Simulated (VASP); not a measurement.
Input of a VASP 6.6.1 run:

File POSCAR:

```
HCl
1.0
    0.0000000000      2.7449970000      2.7449970000
    2.7449970000      0.0000000000      2.7449970000
    2.7449970000      2.7449970000      0.0000000000
H Cl
1 1
Direct
    0.0000000000      0.0000000000      0.0000000000
    0.5000000000      0.5000000000      0.5000000000
```

INCAR.step1

```
PREC = Accurate
ENCUT = 550
ISMEAR = -5
SIGMA = 0.1
LREAL = F
LASPH = T
NELM = 120
GGA = PE
ALGO = Normal
EDIFF = 1E-5
LWAVE = T
LCHARG = F
GGA_COMPAT = F
IBRION = 2
ISIF = 3
EDIFFG = -0.005
NELMIN = 4
NSW = 100
```

File INCAR.step2:

```
PREC = Accurate
ENCUT = 550
EDIFF = 1E-7
ISMEAR = -5
SIGMA = 0.1
LREAL = F
LASPH = T
NELM = 120
ALGO = Normal
ISIF = 3
LWAVE = F
LCHARG = F
METAGGA = R2SCAN
LMIXTAU = T
IBRION = 2
NSW = 60
EDIFFG = -0.01
ISTART = 1
GGA_COMPAT = F
NELMIN = 4
```

Contents of KPOINTS:

```
Automatic mesh
0
Gamma
  6 6 6
```

Potentials or basis: VASP PAW PBE potentials, release 64 (H, Cl).

The run is started by

```sh
$ cat potpaw_PBE.64/H/POTCAR potpaw_PBE.64/Cl/POTCAR > POTCAR
$ cp INCAR.step1 INCAR
$ mpirun -np 1 vasp_std > vasp.out
$ cp INCAR.step2 INCAR
$ mpirun -np 1 vasp_std > vasp.out
```

Predict the space group after relaxing (to 0.1 Å).

Fm-3m (No. 225).

Estimate the relaxed volume.

11.66 Å³/atom.

Step by step:
```tsv
step	energy change (eV)	largest force (eV/Å)	pressure (GPa)	volume (Å³)
1	0.0000	0.0000	-10.00	41.37
2	-0.4678	0.0000	-10.32	34.11
3	-0.5520	0.0000	31.88	17.52
4	-0.8842	0.0000	-6.45	26.82
5	-0.9625	0.0000	3.54	22.17
6	-0.9699	0.0000	-0.59	23.56
7	-0.9712	0.0000	0.17	23.27
8	-0.9710	0.0000	0.02	23.33
```

Caveat: the volume moved by over 15 % at a fixed basis, so the end points are rough; the PAW data sets were made with another functional, which shifts forces and pressure a little; tetrahedron occupations give inexact forces and stress in metals.

Timing: the r2SCAN cell relaxation behind this (2 atoms in its input) took 5.3 min (wall time) on one MPI rank of Intel Xeon (Emerald Rapids). The host was shared with other jobs.
